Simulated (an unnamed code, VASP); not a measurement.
## Sb: VASP beside the unnamed code

The input INCAR:

```
ALGO = Normal
EDIFF = 1E-6
EDIFFG = -0.001
ENCUT = 600
IBRION = 2
ISIF = 3
ISMEAR = 0
LASPH = True
LCHARG = False
LREAL = False
LWAVE = False
NELM = 80
NSW = 80
PREC = Accurate
SIGMA = 0.01
```

KPOINTS

```
k-points
0
Gamma
  10 10 10
```

File POSCAR:

```
Sb
1.0
    2.1482961848      1.2403193806      3.6657828750
   -2.1482961848      1.2403193806      3.6657828750
    0.0000000000     -2.4806387611      3.6657828750
Sb
2
Direct
    0.2353675148      0.2353675148      0.2353675148
    0.7646324852      0.7646324852      0.7646324852
```

Input for the unnamed code:

```yaml
crystal:
  lattice:
    - [2.1482961848, 1.2403193806, 3.665782875]
    - [-2.1482961848, 1.2403193806, 3.665782875]
    - [0.0, -2.4806387611, 3.665782875]
  atoms:
    - { symbol: Sb, position: [0.2353675148, 0.2353675148, 0.2353675148] }
    - { symbol: Sb, position: [0.7646324852, 0.7646324852, 0.7646324852] }
basis:
  ecutwfc: 420
kpoints:
  mp_grid: { grid: [10, 10, 10] }
hamiltonian:
  xc: lda
  pseudopotentials: { kind: paw, paw: { folder: soft_1 } }
scf:
  occupations: { method: gaussian, width: 0.01 }
output:
  forces: true
  stress: true
  eigenvalues: true
relax:
  adjacent_minimum: "off"
  f_tol: 0.001
  max_steps: 60
  cell: { stress_tol: 0.01 }
```

Alike in both runs: task relaxation of cell and atoms; functional LDA; k mesh 10 × 10 × 10; occupations gaussian, width 0.01 eV; no spin polarisation.

```csv
,VASP,unnamed code
version,VASP 6.6.1,unnamed code
potentials or method,"VASP PAW LDA potentials, release 64 (Sb)","scalar-relativistic, plane waves, PAW"
plane-wave cutoff (eV),600,420
valence electrons in the cell,10,30
```

```tsv
	VASP	unnamed code	unnamed code less VASP
gap on the k mesh at the Fermi level, each at its own relaxed structure (eV)	none	none	-
relaxed volume (Å³/atom)	29.29	29.24	-0.047
relaxed length of the cell vector where the two differ most in proportion (Å)	4.419	4.421	+0.0025
```

The unnamed code warns that its potentials were made for another functional, while VASP's fit it. LDA's correlation is that of Perdew and Zunger in VASP and of Perdew and Wang (1992) in the unnamed code. A gap of «none» marks a metal or a gap that the smearing closes. VASP's potentials hold 10 valence electrons a cell and the unnamed code's 30, so a difference there can come from the potentials and not from the codes.

Spin-orbit coupling is off throughout.

Run times:

|  | VASP | unnamed code |
| --- | --- | --- |
| wall time | not given | 15 s |
| run on | 1 core | 2 threads |
| processor | AMD EPYC 9R45 (Zen 5) | Intel Xeon at 2.3 GHz |
| launch command | `mpirun -np 1 vasp_std > vasp.out` | `dft run input.yaml --threads 2 --pin off --max-ram 6144MiB --backend cpu --events-out ev --progress --plain --runs-dir out` |

Each time is that of a single run on a shared host, so it is rough. The unnamed code's time covers its whole relaxation, of 5 steps. The unnamed code was a development build. These times show the scale of the cost.
